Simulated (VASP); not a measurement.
The system is CaF3.

```
Ca F
1.0
    -1.89941    1.89941    3.22268
     1.89941   -1.89941    3.22268
     1.89941    1.89941   -3.22268
Ca F
1 3
Cartesian
  0.0000 0.0000 0.0000
  0.0000 1.8994 1.6113
  1.8994 0.0000 1.6113
  0.0000 0.0000 3.2227
```

```yaml
Program: VASP 6.6.1
Task: relaxation of cell and atoms
Functional: PBEsol
Potentials_or_basis: VASP PAW PBE potentials, release 64 (Ca_sv, F)
Cutoff: 600 eV
k_mesh: 16 × 16 × 16
Occupations: gaussian, width 0.1 eV
Spin: collinear spin
Starting_moments: "[0.0, 0.27, 0.27, 0.58] μB"
```

At the start: pressure -3.7 GPa; volume 11.63 Å³/atom.

Task: Where does the relaxation end?

Result: Over 7 steps the energy falls by 7.6 meV/atom and the volume is 11.09 Å³/atom (-4.6 %); space group I4/mmm (No. 139, to 0.1 Å) before and after; moment 1.00 μB per cell.

The path:
```tsv
step	energy change (eV)	largest force (eV/Å)	pressure (GPa)	volume (Å³)
1	0.0000	0.0000	-3.68	46.51
2	-0.0264	0.0000	-0.76	44.73
3	-0.0276	0.0000	0.10	44.29
4	-0.0283	0.0000	0.09	44.30
5	-0.0298	0.0000	0.08	44.34
6	-0.0301	0.0000	0.05	44.40
7	-0.0304	0.0000	0.05	44.38
```

Final structure:
```cif
data_structure
_symmetry_space_group_name_H-M 'P 1'
_symmetry_Int_Tables_number 1
_cell_length_a 4.0942
_cell_length_b 4.0942
_cell_length_c 4.0942
_cell_angle_alpha 124.942
_cell_angle_beta 124.942
_cell_angle_gamma 81.633
_cell_volume 44.38
loop_
_atom_site_label
_atom_site_type_symbol
_atom_site_fract_x
_atom_site_fract_y
_atom_site_fract_z
_atom_site_occupancy
Ca1 Ca 0.00000 0.00000 0.00000 1
F1 F 0.75000 0.25000 0.50000 1
F2 F 0.25000 0.75000 0.50000 1
F3 F 0.50000 0.50000 0.00000 1
```

Caveat: the PAW data sets were made with another functional, which shifts forces and pressure a little.

The PBEsol cell relaxation behind this (4 atoms in its input) took 20 min (wall time) on 4 MPI ranks of Intel Xeon Platinum 8259CL (Skylake/Cascade Lake). The command was `mpirun -np 4 vasp_std > vasp.out`. The host was shared with other jobs, which can slow a run.
